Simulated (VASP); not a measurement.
# CuO (Cc) in VASP: a series of runs

The runs below take CuO through single point, with PBEsol+U.

Program: VASP 6.6.1. These are calculated values, not measurements. Logs are shortened: lines on timing, memory, paths and dates and some standing lists are left out, and cuts for length are marked.

**1. The cell of the first run**

It takes space group Cc (No. 9, monoclinic). Conventional cell: a = 4.689 Å, b = 3.427 Å, c = 5.132 Å, α = 90.00°, β = 99.65°, γ = 90.00°. Within 2.5 Å of Cu (site symmetry 1) lie 4 O at 1.91 to 2.02 Å. Within 2.5 Å of O (site symmetry 1) lie 4 Cu at 1.91 to 2.02 Å.

**2. Single point, PBEsol+U, collinear spin**

File INCAR:

```
  PREC = Accurate
  ENCUT = 600
  EDIFF = 1E-6
  ISMEAR = 0
  SIGMA = 0.05
  LREAL = False
  LASPH = True
  NELM = 200
  ALGO = Normal
  ISIF = 2
  LWAVE = False
  LCHARG = False
  ISPIN = 2
  MAGMOM = 0.06 0.06 0.03 0.03
  LORBIT = 11
  LMAXMIX = 4
  LDAU = True
  LDAUTYPE = 2
  LDAUL = 2 -1
  LDAUU = 2 0
  LDAUJ = 0 0
  LDAUPRINT = 1
  GGA = PS
  NBANDS = 29
  GGA_COMPAT = False
```

File KPOINTS:

```
regular mesh
0
Gamma
  7 7 4
```

File POSCAR:

```
CuO
1.0
    2.3446497600     -1.7133998200      0.0000000000
    2.3446497600      1.7133998200      0.0000000000
   -0.8605499100      0.0000000000      5.0594394800
Cu O
2 2
Direct
    0.0032000000      0.4968000000      0.0000000000
    0.4968000000      0.0032000000      0.5000000000
    0.5714000000      0.4056000000      0.2537000000
    0.4056000000      0.5714000000      0.7537000000
```

Potentials or basis: VASP PAW PBE potentials, release 64 (Cu, O).

The run is started by

```console
$ cat potpaw_PBE.64/Cu/POTCAR potpaw_PBE.64/O/POTCAR > POTCAR
$ mpirun -np 1 vasp_std > vasp.out
```

OUTCAR:

```text
PREC = Accurate
   ENCUT = 600
   EDIFF = 1E-6
   ISMEAR = 0
   LREAL = False
   LASPH = True
   NELM = 200
   ISIF = 2
   ISPIN = 2
   LORBIT = 11
   GGA = PS

 ion  position               nearest neighbor table
   1  0.003  0.497  0.000-   4 1.91   3 1.93   4 1.98   3 2.02
   2  0.497  0.003  0.500-   3 1.91   4 1.93   3 1.98   4 2.02
   3  0.571  0.406  0.254-   2 1.91   1 1.93   2 1.98   1 2.02
   4  0.406  0.571  0.754-   1 1.91   2 1.93   1 1.98   2 2.02

  LATTYP: Found a base centered monoclinic cell.
 ALAT       =     4.6892995200
 B/A-ratio  =     0.7307700490
 C/A-ratio  =     1.0944283419
 COS(beta)  =    -0.1676798045

  Lattice vectors:

 A1 = (   2.3446497600,  -1.7133998200,   0.0000000000)
 A2 = (   2.3446497600,   1.7133998200,   0.0000000000)
 A3 = (  -0.8605499100,   0.0000000000,   5.0594394800)

Analysis of symmetry for initial positions (statically):
=====================================================================
 Subroutine PRICEL returns:
 Original cell was already a primitive cell.

 Routine SETGRP: Setting up the symmetry group for a
 base centered monoclinic supercell.

 Subroutine GETGRP returns: Found  2 space group operations
 (whereof  1 operations were pure point group operations)
 out of a pool of  4 trial point group operations.

The static configuration has the point symmetry C_1 .
 The point group associated with its full space group is C_1h.

Analysis of symmetry for dynamics (positions and initial velocities):
=====================================================================
 Subroutine PRICEL returns:
 Original cell was already a primitive cell.

 Routine SETGRP: Setting up the symmetry group for a
 base centered monoclinic supercell.

 Subroutine GETGRP returns: Found  2 space group operations
 (whereof  1 operations were pure point group operations)
 out of a pool of  4 trial point group operations.

The dynamic configuration has the point symmetry C_1 .
 The point group associated with its full space group is C_1h.

Analysis of structural, dynamic, and magnetic symmetry:
=====================================================================
 Subroutine PRICEL returns:
 Original cell was already a primitive cell.

 Routine SETGRP: Setting up the symmetry group for a
 base centered monoclinic supercell.

 Subroutine GETGRP returns: Found  2 space group operations
 (whereof  1 operations were pure point group operations)
 out of a pool of  4 trial point group operations.

The overall configuration has the point symmetry C_1 .
 The point group associated with its full space group is C_1h.

 Subroutine INISYM returns: Found  2 space group operations
 (whereof  1 operations are pure point group operations),
 and found     1 'primitive' translations

----------------------------------------------------------------------------------------

                                     Primitive cell

  volume of cell :      40.6508

  direct lattice vectors                    reciprocal lattice vectors
     2.344649760 -1.713399820  0.000000000     0.213251467 -0.291817470  0.036271514
[... 138 lines left out ...]
  0.9461 -0.0110  0.0114  0.0042 -0.0017
 -0.0110  0.9095 -0.0003  0.0661 -0.0218
  0.0114 -0.0003  0.9645 -0.0002 -0.0016
  0.0042  0.0661 -0.0002  0.8748  0.0277
 -0.0017 -0.0218 -0.0016  0.0277  0.9502

spin component  2

  0.9431 -0.0153  0.0123  0.0101 -0.0027
 -0.0153  0.8880  0.0021  0.0955 -0.0290
  0.0123  0.0021  0.9629 -0.0039 -0.0008
  0.0101  0.0955 -0.0039  0.8291  0.0387
 -0.0027 -0.0290 -0.0008  0.0387  0.9460

 occupancies and eigenvectors

  o =  0.7452  v =  0.0000  0.0000  0.0000  0.0000  0.0000  0.0887  0.5771 -0.0234 -0.7769  0.2343      0.0000  0.0000  0.0000  0.0000  0.0000  0.0000  0.0000  0.0000  0.0000  0.0000
  o =  0.8139  v =  0.0771  0.5926 -0.0030 -0.7617  0.2503  0.0000  0.0000  0.0000  0.0000  0.0000      0.0000  0.0000  0.0000  0.0000  0.0000  0.0000  0.0000  0.0000  0.0000  0.0000
  o =  0.9372  v =  0.0000  0.0000  0.0000  0.0000  0.0000  0.8723  0.1586 -0.4039  0.1957 -0.1122      0.0000  0.0000  0.0000  0.0000  0.0000  0.0000  0.0000  0.0000  0.0000  0.0000
  o =  0.9398  v =  0.8737  0.1662 -0.4066  0.1927 -0.0809  0.0000  0.0000  0.0000  0.0000  0.0000      0.0000  0.0000  0.0000  0.0000  0.0000  0.0000  0.0000  0.0000  0.0000  0.0000
  o =  0.9571  v =  0.0000  0.0000  0.0000  0.0000  0.0000 -0.0443 -0.3135 -0.2265 -0.4700 -0.7922      0.0000  0.0000  0.0000  0.0000  0.0000  0.0000  0.0000  0.0000  0.0000  0.0000
  o =  0.9589  v = -0.0396 -0.1752 -0.1854 -0.4247 -0.8677  0.0000  0.0000  0.0000  0.0000  0.0000      0.0000  0.0000  0.0000  0.0000  0.0000  0.0000  0.0000  0.0000  0.0000  0.0000
  o =  0.9596  v =  0.0000  0.0000  0.0000  0.0000  0.0000  0.1319 -0.6963 -0.2997 -0.3278  0.5483      0.0000  0.0000  0.0000  0.0000  0.0000  0.0000  0.0000  0.0000  0.0000  0.0000
  o =  0.9614  v =  0.1172 -0.7293 -0.3269 -0.4175  0.4161  0.0000  0.0000  0.0000  0.0000  0.0000      0.0000  0.0000  0.0000  0.0000  0.0000  0.0000  0.0000  0.0000  0.0000  0.0000
  o =  0.9699  v =  0.0000  0.0000  0.0000  0.0000  0.0000  0.4604 -0.2423  0.8338 -0.1725 -0.0659      0.0000  0.0000  0.0000  0.0000  0.0000  0.0000  0.0000  0.0000  0.0000  0.0000
  o =  0.9711  v =  0.4641 -0.2421  0.8327 -0.1671 -0.0684  0.0000  0.0000  0.0000  0.0000  0.0000      0.0000  0.0000  0.0000  0.0000  0.0000  0.0000  0.0000  0.0000  0.0000  0.0000

atom =   2  type =  1  l = 2

 onsite density matrix

spin component  1

  0.9461 -0.0110 -0.0114 -0.0042  0.0017
 -0.0110  0.9095  0.0003 -0.0661  0.0218
 -0.0114  0.0003  0.9645 -0.0002 -0.0016
 -0.0042 -0.0661 -0.0002  0.8748  0.0277
  0.0017  0.0218 -0.0016  0.0277  0.9502

spin component  2

  0.9431 -0.0153 -0.0123 -0.0101  0.0027
 -0.0153  0.8880 -0.0021 -0.0955  0.0290
 -0.0123 -0.0021  0.9629 -0.0039 -0.0008
 -0.0101 -0.0955 -0.0039  0.8291  0.0387
  0.0027  0.0290 -0.0008  0.0387  0.9460

 occupancies and eigenvectors

  o =  0.7452  v =  0.0000  0.0000  0.0000  0.0000  0.0000 -0.0887 -0.5771 -0.0234 -0.7769  0.2343      0.0000  0.0000  0.0000  0.0000  0.0000  0.0000  0.0000  0.0000  0.0000  0.0000
  o =  0.8139  v = -0.0771 -0.5926 -0.0030 -0.7617  0.2503  0.0000  0.0000  0.0000  0.0000  0.0000      0.0000  0.0000  0.0000  0.0000  0.0000  0.0000  0.0000  0.0000  0.0000  0.0000
  o =  0.9372  v =  0.0000  0.0000  0.0000  0.0000  0.0000  0.8723  0.1586  0.4039 -0.1957  0.1122      0.0000  0.0000  0.0000  0.0000  0.0000  0.0000  0.0000  0.0000  0.0000  0.0000
  o =  0.9398  v = -0.8737 -0.1662 -0.4066  0.1927 -0.0809  0.0000  0.0000  0.0000  0.0000  0.0000      0.0000  0.0000  0.0000  0.0000  0.0000  0.0000  0.0000  0.0000  0.0000  0.0000
  o =  0.9571  v =  0.0000  0.0000  0.0000  0.0000  0.0000  0.0443  0.3135 -0.2265 -0.4700 -0.7922      0.0000  0.0000  0.0000  0.0000  0.0000  0.0000  0.0000  0.0000  0.0000  0.0000
  o =  0.9589  v =  0.0396  0.1752 -0.1854 -0.4247 -0.8677  0.0000  0.0000  0.0000  0.0000  0.0000      0.0000  0.0000  0.0000  0.0000  0.0000  0.0000  0.0000  0.0000  0.0000  0.0000
  o =  0.9596  v =  0.0000  0.0000  0.0000  0.0000  0.0000  0.1319 -0.6963  0.2997  0.3278 -0.5483      0.0000  0.0000  0.0000  0.0000  0.0000  0.0000  0.0000  0.0000  0.0000  0.0000
  o =  0.9614  v = -0.1172  0.7293 -0.3269 -0.4175  0.4161  0.0000  0.0000  0.0000  0.0000  0.0000      0.0000  0.0000  0.0000  0.0000  0.0000  0.0000  0.0000  0.0000  0.0000  0.0000
  o =  0.9699  v =  0.0000  0.0000  0.0000  0.0000  0.0000 -0.4604  0.2423  0.8338 -0.1725 -0.0659      0.0000  0.0000  0.0000  0.0000  0.0000  0.0000  0.0000  0.0000  0.0000  0.0000
  o =  0.9711  v = -0.4641  0.2421  0.8327 -0.1671 -0.0684  0.0000  0.0000  0.0000  0.0000  0.0000      0.0000  0.0000  0.0000  0.0000  0.0000  0.0000  0.0000  0.0000  0.0000  0.0000

 number of electron      33.9999993 magnetization       0.2323156

 Free energy of the ion-electron system (eV)
  ---------------------------------------------------
  ext. energy  EPLUGINS =         0.00000000
  ---------------------------------------------------
  free energy    TOTEN  =       -19.91041604 eV

  energy without entropy =      -19.90817427  energy(sigma->0) =      -19.90929515

 E-fermi :   5.3305     XC(G=0): -12.1433

 val. band max:        5.3301741148   @ k =  -0.2857  -0.0000   0.2500
 cond. band min:       5.3349198091   @ k =   0.2857   0.0000   0.0000
 fundamental gap:      0.0047456943
 Fermi energy:         5.3304534273

 spin component 1

 k-point     1 :       0.0000    0.0000    0.0000
  band No.  band energies     occupation
      1     -14.4187      1.00000
      2     -13.0752      1.00000
      3      -2.8291      1.00000
      4      -0.3474      1.00000
      5      -0.0044      1.00000
      6       1.5985      1.00000
[... 1529 lines left out ...]
     28      23.6439      0.00000
     29      25.4660      0.00000

 [... further k-points ...]
[... 5 lines left out ...]
  --------------------------------------------------------------------------------------
  -------------------------------------------------------------------------------------
  Total       -1.0107282     -0.4620772     -1.3696600      0.0000000      0.0000000     -0.2244370
  in kB      -39.8360138    -18.2119306    -53.9826573      0.0000000      0.0000000     -8.8457759
  external PRESSURE =     -37.3435339 kB  Pullay stress =       0.0000000 kB

 VOLUME and BASIS-vectors are now :
 -----------------------------------------------------------------------------
  energy-cutoff  :      600.00
  volume of cell :       40.65
      direct lattice vectors                 reciprocal lattice vectors
     2.344649760 -1.713399820  0.000000000     0.213251467 -0.291817470  0.036271514
     2.344649760  1.713399820  0.000000000     0.213251467  0.291817470  0.036271514
    -0.860549910  0.000000000  5.059439480     0.000000000  0.000000000  0.197650353

 POSITION                                       TOTAL-FORCE (eV/Angst)
 -----------------------------------------------------------------------------------
      1.17232      0.84573      0.00000        -0.594203      0.317356      0.230138
      0.74205     -0.84573      2.52972        -0.594203     -0.317356      0.230138
      2.07240     -0.28408      1.28358         0.594203      0.364588     -0.230138
      1.64213      0.28408      3.81330         0.594203     -0.364588     -0.230138
 -----------------------------------------------------------------------------------
    total drift:                                0.000254      0.000000      0.000318

  FREE ENERGIE OF THE ION-ELECTRON SYSTEM (eV)
  ---------------------------------------------------
  free  energy   TOTEN  =       -19.9104160360 eV

  energy  without entropy=      -19.9081742736  energy(sigma->0) =      -19.90929515

 total charge

# of ion       s       p       d       tot
------------------------------------------
    1        0.377   0.388   9.193   9.958
    2        0.377   0.388   9.193   9.958
    3        1.567   3.358   0.000   4.925
    4        1.567   3.358   0.000   4.925
--------------------------------------------------
tot          3.890   7.491  18.386  29.767

 magnetization (x)

# of ion       s       p       d       tot
------------------------------------------
    1       -0.001   0.001   0.077   0.077
    2       -0.001   0.001   0.077   0.077
    3        0.002   0.033   0.000   0.036
    4        0.002   0.033   0.000   0.036
--------------------------------------------------
tot          0.003   0.068   0.153   0.224
```

Wall time 4.2 min (1 thread of Oxide Virtual Turin-like, shared host); peak memory 0.23 GiB.

What came out:

- Free energy: -19.9104 eV
- Pressure: -3.7 GPa
- Largest force: 0.734 eV/Å
- Net moment: 0.23 μB per cell
- Site moments: Cu +0.08; O +0.04 μB
- Valence electrons inside the program's atomic spheres: Cu 9.96; O 4.92

Forces on the atoms (eV/Å):
```
Cu  -0.594  0.317  0.230
Cu  -0.594 -0.317  0.230
O    0.594  0.365 -0.230
O    0.594 -0.365 -0.230
```

Eigenvalues of the final occupation matrices:
```
    site  spin  trace               eigenvalues
site 1 d     1   4.65  0.81 0.94 0.96 0.96 0.97
site 1 d     2   4.57  0.75 0.94 0.96 0.96 0.97
site 2 d     1   4.65  0.81 0.94 0.96 0.96 0.97
site 2 d     2   4.57  0.75 0.94 0.96 0.96 0.97
```

Caveat: the cell stands under tension; a moment this small can come from the mesh or the smearing; the PAW data sets were made with another functional, which shifts forces and pressure a little.

**3. Single point, PBEsol+U, collinear spin**

File INCAR:

```
SYSTEM = CuO
ALGO = Normal ; EDIFF = 1E-6
ENCUT = 600 ; GGA = PS
GGA_COMPAT = .FALSE. ; ISIF = 2
ISMEAR = 0 ; ISPIN = 2
LASPH = .TRUE. ; LCHARG = .FALSE.
LDAU = .TRUE. ; LDAUJ = 0 0
LDAUL = 2 -1 ; LDAUPRINT = 1
LDAUTYPE = 2 ; LDAUU = 2 0
LMAXMIX = 4 ; LORBIT = 11
LREAL = .FALSE. ; LWAVE = .FALSE.
MAGMOM = 1 1 0 0 ; NBANDS = 29
NELM = 200 ; PREC = Accurate
SIGMA = 0.05
```

File KPOINTS:

```
k-points
0
G
  7 7 4
  0 0 0
```

POSCAR is that of step 2.

Potentials or basis: VASP PAW PBE potentials, release 64 (Cu, O).

The run is started by

```console
$ cat potpaw_PBE.64/Cu/POTCAR potpaw_PBE.64/O/POTCAR > POTCAR
$ mpirun -np 1 vasp_std > vasp.out
```

Wall time 6.7 min (1 thread of Oxide Virtual Turin-like, shared host); peak memory 0.23 GiB.

The run converged. Its results:

```
Free energy                                           : -19.8879 eV
Pressure                                              : -3.3 GPa
Largest force                                         : 0.737 eV/Å
Net moment                                            : 0.88 μB per cell
Site moments                                          : Cu +0.28; O +0.13 μB
Valence electrons inside the program's atomic spheres : Cu 9.95; O 4.93
```

Forces in eV/Å, atoms in the order of the input:
```
Cu  -0.621  0.298  0.242
Cu  -0.621 -0.298  0.242
O    0.621  0.316 -0.242
O    0.621 -0.316 -0.242
```

Stress tensor (GPa, compression positive):
```
-3.93  0.00 -0.21
 0.00 -1.32  0.00
-0.21  0.00 -4.52
```

Levels at points of the mesh, in eV from the Fermi level:
Spin up:
| k point | band 13 | band 14 | band 15 | band 16 | band 17 | band 18 | band 19 | band 20 | band 21 | band 22 |
| --- | --- | --- | --- | --- | --- | --- | --- | --- | --- | --- |
| (0.00, 0.00, 0.00) | -2.78 | -2.73 | -2.45 | -2.10 | -0.08 | 0.60 | 1.69 | 6.12 | 8.17 | 13.45 |
| (0.00, 0.00, 0.50) | -2.65 | -2.65 | -1.72 | -1.72 | -0.08 | -0.08 | 3.93 | 3.93 | 11.71 | 11.71 |
Spin down:
```
           k point  band 15  band 16  band 17  band 18  band 19  band 20
(0.00, 0.00, 0.00)    -2.14    -1.88     0.61     1.33     1.83     6.18
(0.00, 0.00, 0.50)    -1.47    -1.47     0.70     0.70     4.08     4.08
```

Eigenvalues of the final occupation matrices:
| site | spin | trace | eigenvalues |
| --- | --- | --- | --- |
| site 1 d | 1 | 4.74 | 0.90 0.94 0.96 0.96 0.97 |
| site 1 d | 2 | 4.46 | 0.64 0.93 0.96 0.96 0.97 |
| site 2 d | 1 | 4.74 | 0.90 0.94 0.96 0.96 0.97 |
| site 2 d | 2 | 4.46 | 0.64 0.93 0.96 0.96 0.97 |

Caveat: the cell stands under tension; a moment this small can come from the mesh or the smearing; the PAW data sets were made with another functional, which shifts forces and pressure a little.

**4. Single point, PBEsol+U, collinear spin**

File INCAR:

```
PREC = Accurate ; ENCUT = 600
EDIFF = 1E-6 ; ISMEAR = 0
SIGMA = 0.05 ; LREAL = F
LASPH = T ; NELM = 200
ALGO = Normal ; ISIF = 2
LWAVE = F ; LCHARG = F
ISPIN = 2 ; MAGMOM = 0.25 0.25 0 0
LORBIT = 11 ; NUPDOWN = 0.5
LMAXMIX = 4 ; LDAU = T
LDAUTYPE = 2 ; LDAUL = 2 -1
LDAUU = 2 0 ; LDAUJ = 0 0
LDAUPRINT = 1 ; GGA = PS
NBANDS = 29 ; GGA_COMPAT = F
```

File KPOINTS:

```
regular mesh
0
Gamma
  7 7 4
```

POSCAR is that of step 3.

The run is started by

```console
$ cat potpaw_PBE.64/Cu/POTCAR potpaw_PBE.64/O/POTCAR > POTCAR
$ mpirun -np 1 vasp_std > vasp.out
```

It took 4.7 min on 1 thread of Oxide Virtual Turin-like, shared host; peak memory 0.23 GiB.

Results (log left out):

```
Free energy                                           : -19.9002 eV
Pressure                                              : -3.7 GPa
Largest force                                         : 0.731 eV/Å
Net moment                                            : 0.50 μB per cell
Site moments                                          : Cu +0.16; O +0.08 μB
Valence electrons inside the program's atomic spheres : Cu 9.96; O 4.93
```

Forces on the atoms (eV/Å):
```
Cu  -0.605  0.307  0.238
Cu  -0.605 -0.307  0.238
O    0.605  0.335 -0.238
O    0.605 -0.335 -0.238
```

Stress tensor (GPa, compression positive):
```
-4.11  0.00 -0.55
 0.00 -1.80  0.00
-0.55  0.00 -5.15
```

Eigenvalues of the final occupation matrices:
```csv
site,spin,trace,eigenvalues
site 1 d,1,4.69,0.85 0.94 0.96 0.96 0.97
site 1 d,2,4.52,0.70 0.94 0.96 0.96 0.97
site 2 d,1,4.69,0.85 0.94 0.96 0.96 0.97
site 2 d,2,4.52,0.70 0.94 0.96 0.96 0.97
```

Caveat: the cell stands under tension; the PAW data sets were made with another functional, which shifts forces and pressure a little; the total moment is fixed, so each spin has its own Fermi level and the state may be an excited one.

[end of part 1 of 2]
